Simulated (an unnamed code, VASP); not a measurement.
One calculation of Ga2S, two programs

```xyz
3
Lattice="0.0000 3.0186 3.0186 3.0186 0.0000 3.0186 3.0186 3.0186 0.0000" Properties=species:S:1:pos:R:3 pbc="T T T"
Ga    1.5093    1.5093    1.5093
Ga    4.5279    4.5279    4.5279
S     0.0000    0.0000    0.0000
```

Alike in both runs: task relaxation of cell and atoms; functional PBE; k mesh 6 × 6 × 6; occupations gaussian, width 0.1 eV; no spin polarisation.

```csv
,VASP,unnamed code
version,VASP 6.6.1,unnamed code
potentials or method,"VASP PAW PBE potentials, release 64 (Ga_d, S), cutoff 600 eV","scalar-relativistic, plane waves, PAW"
valence electrons in the cell,32,32
```

```csv
,VASP,unnamed code,unnamed code less VASP
"gap on the k mesh at the Fermi level, each at its own relaxed structure (eV)",none,none,-
relaxed volume (Å³/atom),25.09,24.73,-0.358
relaxed length of the cell vector where the two differ most in proportion (Å),4.739,4.717,-0.0226
```

A gap of «none» marks a metal or a gap that the smearing closes.

Noted on VASP's run: the volume moved by over 15 %.

Time and hardware:

- unnamed code: 26 s of wall time on 1 thread of an AMD EPYC (Zen 3), started by `dft run input.yaml --threads 1 --pin off --max-ram 2560MiB --backend cpu --events-out ev --progress --plain --runs-dir out`.

Each run was timed once on a host shared with other jobs, which can slow it. The unnamed code's time covers its whole relaxation, of 7 steps. The unnamed code was a development build.
